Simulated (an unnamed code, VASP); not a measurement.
## Two plane-wave programs on Zr2PdN4

```xyz
7
Lattice="-2.8218 2.8218 2.3055 2.8218 -2.8218 2.3055 2.8218 2.8218 -2.3055" Properties=species:S:1:pos:R:3 pbc="T T T"
Zr    0.0000    2.8218    1.1528
Zr    2.8218    0.0000    1.1528
Pd    0.0000    0.0000    0.0000
N     1.7100    1.7100    0.0000
N     1.1118   -1.1118    2.3055
N     1.1118    1.1118    2.3055
N    -1.1118    1.1118    2.3055
```

Alike in both runs: task single point; functional PBE; k mesh 6 × 6 × 6; occupations gaussian, width 0.1 eV; no spin polarisation.

```csv
,VASP,unnamed code
version,VASP 6.6.1,unnamed code
potentials or method,"VASP PAW PBE potentials, release 64 (Zr_sv, Pd, N)","scalar-relativistic, plane waves, PAW"
plane-wave cutoff (eV),600,420
valence electrons in the cell,54,62
```

The unnamed code gave:

- gap on the k mesh at the Fermi level (eV): none
- pressure (GPa): 24.9
- traceless stress, the component that is largest in VASP (GPa): 53.18
- rms of the force components (eV/Å): 1.325

Task: Estimate VASP's values.

Result: gap on the k mesh at the Fermi level (eV): none; pressure (GPa): 25.1; traceless stress, the component that is largest in VASP (GPa): 53.63; rms of the force components (eV/Å): 1.321.

Atom by atom the forces differ by 0.004 eV/Å (rms over components). A gap of «none» marks a metal or a gap that the smearing closes. With one functional, cell and mesh, what is left measures potentials, basis and numerics. VASP's potentials hold 54 valence electrons a cell and the unnamed code's 62, so a difference there can come from the potentials and not from the codes.

Cost of the runs:

|  | VASP | unnamed code |
| --- | --- | --- |
| wall time | not given | 3.6 s |
| run on | 1 core | 1 thread |
| processor | Intel Xeon 8259CL | Arm Neoverse V2 |
| launch command | `mpirun -np 1 vasp_std > vasp.out` | `dft run input.yaml --threads 1 --pin off --max-ram 2560MiB --backend cpu --events-out ev --progress --plain --runs-dir out` |

Each run was timed once on a host shared with other jobs, which can slow it. A run may also have computed things that aren't shown. The unnamed code was a development build.
